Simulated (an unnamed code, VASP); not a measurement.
## One calculation of In3Se, two programs

Contents of INCAR:

```
SYSTEM = In3Se
ALGO = Normal ; EDIFF = 1E-6
ENCUT = 520 ; GGA = PS
ISIF = 2 ; ISMEAR = 0
IVDW = 12 ; LASPH = .True.
LCHARG = .False. ; LREAL = .False.
LWAVE = .False. ; NBANDS = 30
NELM = 100 ; PREC = Accurate
SIGMA = 0.15
```

File KPOINTS:

```
k-points
0
Gamma
  12 12 12
  0 0 0
```

The input POSCAR:

```
In3Se
1.0
    4.0875185702      0.0000000000      0.0000000000
    0.0000000000      4.0875185702      0.0000000000
    0.0000000000      0.0000000000      5.7797512583
In Se
3 1
Direct
    0.0000000000      0.5000000000      0.5000000000
    0.5000000000      0.0000000000      0.5000000000
    0.5000000000      0.5000000000      0.0000000000
    0.0000000000      0.0000000000      0.0000000000
```

Input for the unnamed code:

```yaml
crystal:
  lattice:
    - [4.0875185702, 0.0, 0.0]
    - [0.0, 4.0875185702, 0.0]
    - [0.0, 0.0, 5.7797512583]
  atoms:
    - { symbol: In, position: [0.0, 0.5, 0.5] }
    - { symbol: In, position: [0.5, 0.0, 0.5] }
    - { symbol: In, position: [0.5, 0.5, 0.0] }
    - { symbol: Se, position: [0.0, 0.0, 0.0] }
basis:
  ecutwfc: 420
kpoints:
  mp_grid: { grid: [12, 12, 12] }
hamiltonian:
  xc: pbesol
  dispersion: d3bj
scf:
  occupations: { method: gaussian, width: 0.15 }
output:
  forces: true
  stress: true
  eigenvalues: true
```

Alike in both runs: task single point; functional PBEsol; dispersion D3(BJ); k mesh 12 × 12 × 12; occupations gaussian, width 0.15 eV; no spin polarisation.

```csv
,VASP,unnamed code
version,VASP 6.6.1,unnamed code
potentials or method,"VASP PAW PBE potentials, release 64 (In_d, Se)","scalar-relativistic, plane waves, PAW"
plane-wave cutoff (eV),520,420
valence electrons in the cell,45,55
```

The unnamed code gave:

- gap on the k mesh at the Fermi level (eV): none
- pressure (GPa): 0.9
- traceless stress, the component that is largest in VASP (GPa): -3.38

**Question.** Which values does VASP return?

**Answer.** gap on the k mesh at the Fermi level (eV): none; pressure (GPa): 0.9; traceless stress, the component that is largest in VASP (GPa): -3.40.

VASP's potentials were made for PBE, not for PBEsol. A gap of «none» marks a metal or a gap that the smearing closes. VASP's potentials hold 45 valence electrons a cell and the unnamed code's 55, so a difference there can come from the potentials and not from the codes.

Time and hardware:

- unnamed code: 17 s of wall time on 1 thread of an Intel Xeon 6975P-C (Granite Rapids), started by `dft run input.yaml --threads 1 --pin off --max-ram 2560MiB --backend cpu --events-out ev --progress --plain --runs-dir out`.

Each time is that of a single run on a shared host, so it is rough. A time includes anything else that the run computed. The unnamed code was a development build. These times show the scale of the cost.
